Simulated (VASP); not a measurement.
# FeNi (P4/mmm) in VASP: single point with r2SCAN

Aim: the single point of FeNi with r2SCAN.

Program: VASP 6.6.1. These are calculated values, not measurements. Logs are shortened: lines on timing, memory, paths and dates and some standing lists are left out, and cuts for length are marked.

## (1) The cell of the first run

The structure is tetragonal, space group P4/mmm (No. 123). The conventional cell has a = 2.530 Å, b = 2.530 Å, c = 3.577 Å, α = 90.00°, β = 90.00°, γ = 90.00°. Within 3.3 Å of Fe (site symmetry 4/mmm) lie 8 Ni at 2.53 Å and 4 Fe at 2.53 Å. Ni (site symmetry 4/mmm) has 8 Fe at 2.53 Å and 4 Ni at 2.53 Å within 3.3 Å.

## (2) Single point, r2SCAN

The input, POSCAR:

```
FeNi
1.0
    2.5297590000      0.0000000000      0.0000000000
    0.0000000000      2.5297590000      0.0000000000
    0.0000000000      0.0000000000      3.5774170000
Fe Ni
1 1
Direct
    0.0000000000      0.0000000000      0.0000000000
    0.5000000000      0.5000000000      0.5000000000
```

The input, INCAR.step1:

```
PREC = Accurate
ENCUT = 520
ISMEAR = -1
SIGMA = 0.1
LREAL = F
LASPH = T
NELM = 100
NBANDS = 16
GGA = PE
ALGO = Normal
EDIFF = 1E-4
LWAVE = T
LCHARG = F
```

The input, INCAR.step2:

```
PREC = Accurate
ENCUT = 520
EDIFF = 1E-6
ISMEAR = -1
SIGMA = 0.1
LREAL = F
LASPH = T
NELM = 100
ALGO = Normal
ISIF = 2
LWAVE = F
LCHARG = F
METAGGA = R2SCAN
LMIXTAU = T
NBANDS = 16
ISTART = 1
```

The input, KPOINTS:

```
Automatic mesh
0
Gamma
  13 13 9
```

Potentials or basis: VASP PAW PBE potentials, release 64 (Fe, Ni).

The run is started by

```bash
$ cat potpaw_PBE.64/Fe/POTCAR potpaw_PBE.64/Ni/POTCAR > POTCAR
$ cp INCAR.step1 INCAR
$ mpirun -np 1 vasp_std > vasp.out
$ cp INCAR.step2 INCAR
$ mpirun -np 1 vasp_std > vasp.out
```

OUTCAR:

```text
PREC = Accurate
   ENCUT = 520
   EDIFF = 1E-6
   ISMEAR = -1
   LREAL = F
   LASPH = T
   NELM = 100
   ISIF = 2
   METAGGA = R2SCAN
   ISTART = 1

 ion  position               nearest neighbor table
   1  0.000  0.000  0.000-   2 2.53   2 2.53   2 2.53   2 2.53   2 2.53   2 2.53   2 2.53   2 2.53

   2  0.500  0.500  0.500-   1 2.53   1 2.53   1 2.53   1 2.53   1 2.53   1 2.53   1 2.53   1 2.53

  LATTYP: Found a simple tetragonal cell.
 ALAT       =     2.5297590000
 C/A-ratio  =     1.4141335202

  Lattice vectors:

 A1 = (   2.5297590000,   0.0000000000,   0.0000000000)
 A2 = (   0.0000000000,   2.5297590000,   0.0000000000)
 A3 = (   0.0000000000,   0.0000000000,   3.5774170000)

Analysis of symmetry for initial positions (statically):
=====================================================================
 Subroutine PRICEL returns:
 Original cell was already a primitive cell.

 Routine SETGRP: Setting up the symmetry group for a
 simple tetragonal supercell.

 Subroutine GETGRP returns: Found 16 space group operations
 (whereof 16 operations were pure point group operations)
 out of a pool of 16 trial point group operations.

The static configuration has the point symmetry D_4h.

Analysis of symmetry for dynamics (positions and initial velocities):
=====================================================================
 Subroutine PRICEL returns:
 Original cell was already a primitive cell.

 Routine SETGRP: Setting up the symmetry group for a
 simple tetragonal supercell.

 Subroutine GETGRP returns: Found 16 space group operations
 (whereof 16 operations were pure point group operations)
 out of a pool of 16 trial point group operations.

The dynamic configuration has the point symmetry D_4h.

 Subroutine INISYM returns: Found 16 space group operations
 (whereof 16 operations are pure point group operations),
 and found     1 'primitive' translations

----------------------------------------------------------------------------------------

                                     Primitive cell

  volume of cell :      22.8943

  direct lattice vectors                    reciprocal lattice vectors
     2.529759000  0.000000000  0.000000000     0.395294572  0.000000000  0.000000000
     0.000000000  2.529759000  0.000000000     0.000000000  0.395294572  0.000000000
     0.000000000  0.000000000  3.577417000     0.000000000  0.000000000  0.279531293

  length of vectors
     2.529759000  2.529759000  3.577417000     0.395294572  0.395294572  0.279531293

  position of ions in fractional coordinates (direct lattice)
[... 79 lines left out ...]
   EDIFF  = 0.1E-05   stopping-criterion for ELM
   LREAL  =      F    real-space projection
   EDIFFG = 0.1E-04   stopping-criterion for IOM
   NSW    =      0    number of steps for IOM
   IBRION =     -1    ionic relax: 0-MD 1-quasi-New 2-CG
   NFREE  =      0    steps in history (QN), initial steepest desc. (CG)
   ISIF   =      2    stress and relaxation
   ISYM   =      2    0-nonsym 1-usesym 2-fastsym
   POTIM  = 0.5000    time-step for ionic-motion
   TEBEG  =    0.0;   TEEND  =   0.0 temperature during run
   PSTRESS=    0.0 pullay stress
   NELECT =      18.0000    total number of electrons
   NUPDOWN=      -1.0000    fix difference up-down
   EMIN   =  10.00;   EMAX   =-10.00  energy-range for DOS
   EFERMI =   0.00;   METHOD = LEGACY
   ISMEAR =    -1;   SIGMA  =   0.10  broadening in eV -4-tet -1-fermi 0-gaus
   EFERMI_NEDOS =   21; number of points for ismear=-14 and -15
   IALGO  =     38    algorithm
   IMIX   =      4    mixing-type and parameters
     AMIX     =   0.40;   BMIX     =  1.00
     AMIX_MAG =   1.60;   BMIX_MAG =  1.00
  volume/ion in A,a.u.               =      11.45        77.25
  Fermi-wavevector in a.u.,A,eV,Ry     =   1.510972  2.855323 31.062590  2.283036
  Thomas-Fermi vector in A             =   2.621091
   LORBIT       =      0    0 simple, 1 ext, 2 COOP (PROOUT), +10 PAW based schemes
   METAGGA = R2SCAN    functional components
   LHFCALC =     F    Hartree Fock is set to
   AEXX    =    0.0000 exact exchange contribution
   IVDW    =     0    specifies the selected vdW correction
   LEPSILON=     F    determine dielectric tensor
   LRPA    =     F    only Hartree local field effects (RPA)
 non-spin polarized calculation
  energy-cutoff  :      520.00
  volume of cell :       22.89
 maximum number of plane-waves:       633
 NGX is ok and might be reduce to    20
   NGX =  9   NGY =  9   NGZ = 13

 number of electron      17.9999994 magnetization

 Free energy of the ion-electron system (eV)
  ---------------------------------------------------
  ext. energy  EPLUGINS =         0.00000000
  ---------------------------------------------------
  free energy    TOTEN  =       -25.08739869 eV

  energy without entropy =      -24.93583591  energy(sigma->0) =      -25.01161730

 E-fermi :   7.0026     XC(G=0): -14.1470

 val. band max:        7.0006477180   @ k =   0.2308   0.0000   0.0000
 cond. band min:       7.0070464227   @ k =   0.4615   0.0769   0.3333
 fundamental gap:      0.0063987047
 Fermi energy:         7.0026052052

 k-point     1 :       0.0000    0.0000    0.0000
  band No.  band energies     occupation
      1      -1.8821      2.00000
      2       2.5426      2.00000
      3       3.2059      2.00000
      4       5.1742      2.00000
      5       5.1742      2.00000
      6       5.2534      2.00000
[... 433 lines left out ...]
      3       3.6517      2.00000
      4       3.7086      2.00000
      5       5.3685      2.00000
      6       6.0940      1.99977
[... 8 lines left out ...]
     15      20.1535      0.00000
     16      22.4916      0.00000

 [... further k-points ...]

------------------------ aborting loop because EDIFF is reached ----------------------------------------

  FORCE on cell =-STRESS in cart. coord.  units (eV):
  Direction    XX          YY          ZZ          XY          YZ          ZX
  --------------------------------------------------------------------------------------
  -------------------------------------------------------------------------------------
  Total       -3.5443118     -3.5443118     -2.7902403      0.0000000      0.0000000     -0.0000000
  in kB     -248.0359503   -248.0359503   -195.2649643      0.0000000      0.0000000     -0.0000000
  external PRESSURE =    -230.4456216 kB  Pullay stress =       0.0000000 kB

 VOLUME and BASIS-vectors are now :
 -----------------------------------------------------------------------------
  energy-cutoff  :      520.00
  volume of cell :       22.89
      direct lattice vectors                 reciprocal lattice vectors
     2.529759000  0.000000000  0.000000000     0.395294572  0.000000000  0.000000000
     0.000000000  2.529759000  0.000000000     0.000000000  0.395294572  0.000000000
     0.000000000  0.000000000  3.577417000     0.000000000  0.000000000  0.279531293

 POSITION                                       TOTAL-FORCE (eV/Angst)
 -----------------------------------------------------------------------------------
      0.00000      0.00000      0.00000         0.000000      0.000000      0.000000
      1.26488      1.26488      1.78871         0.000000      0.000000      0.000000
 -----------------------------------------------------------------------------------
    total drift:                               -0.000000      0.000000      0.000000

  FREE ENERGIE OF THE ION-ELECTRON SYSTEM (eV)
  ---------------------------------------------------
  free  energy   TOTEN  =       -25.0873986949 eV

  energy  without entropy=      -24.9358359074  energy(sigma->0) =      -25.01161730
```

OSZICAR.step1:

```text
N       E                     dE             d eps       ncg     rms          rms(c)
DAV:   1     0.777529235001E+02    0.77753E+02   -0.86115E+03  4640   0.154E+03
DAV:   2    -0.137238341903E+02   -0.91477E+02   -0.84170E+02  4520   0.241E+02
DAV:   3    -0.159352232514E+02   -0.22114E+01   -0.21583E+01  5440   0.521E+01
DAV:   4    -0.159566929142E+02   -0.21470E-01   -0.21465E-01  5920   0.421E+00
DAV:   5    -0.159570321200E+02   -0.33921E-03   -0.33920E-03  5608   0.481E-01    0.145E+01
DAV:   6    -0.139566797075E+02    0.20004E+01   -0.14156E+01  4648   0.789E+01    0.885E+00
DAV:   7    -0.159771551746E+02   -0.20205E+01   -0.61220E+00  5872   0.705E+01    0.256E+01
DAV:   8    -0.132798616358E+02    0.26973E+01   -0.40772E+00  6008   0.510E+01    0.139E+00
DAV:   9    -0.132659967588E+02    0.13865E-01   -0.11602E-01  4712   0.374E+00    0.628E-01
DAV:  10    -0.132593922019E+02    0.66046E-02   -0.49997E-03  6512   0.134E+00    0.958E-02
DAV:  11    -0.132590987463E+02    0.29346E-03   -0.50600E-04  4824   0.351E-01    0.456E-02
DAV:  12    -0.132590999215E+02   -0.11752E-05   -0.26879E-05  2552   0.965E-02
   1 F= -.13259100E+02 E0= -.13176414E+02  d E =-.165371E+00
```

Run time: 4 min. Hardware: 1 thread of Intel Xeon 8259CL, shared host; peak memory 0.18 GiB.

What came out:

| Quantity | Value |
| --- | --- |
| Free energy | -25.0874 eV |
| Pressure | -23.0 GPa |
| Band gap on the k mesh | zero (bands 9 and 10 overlap by 0.92 eV) |

Stress tensor (GPa, compression positive):
```
-24.80   0.00   0.00
  0.00 -24.80   0.00
  0.00   0.00 -19.53
```

Caveat: the cell stands under tension; the PAW data sets were made with another functional, which shifts forces and pressure a little; the run has no spin polarisation.
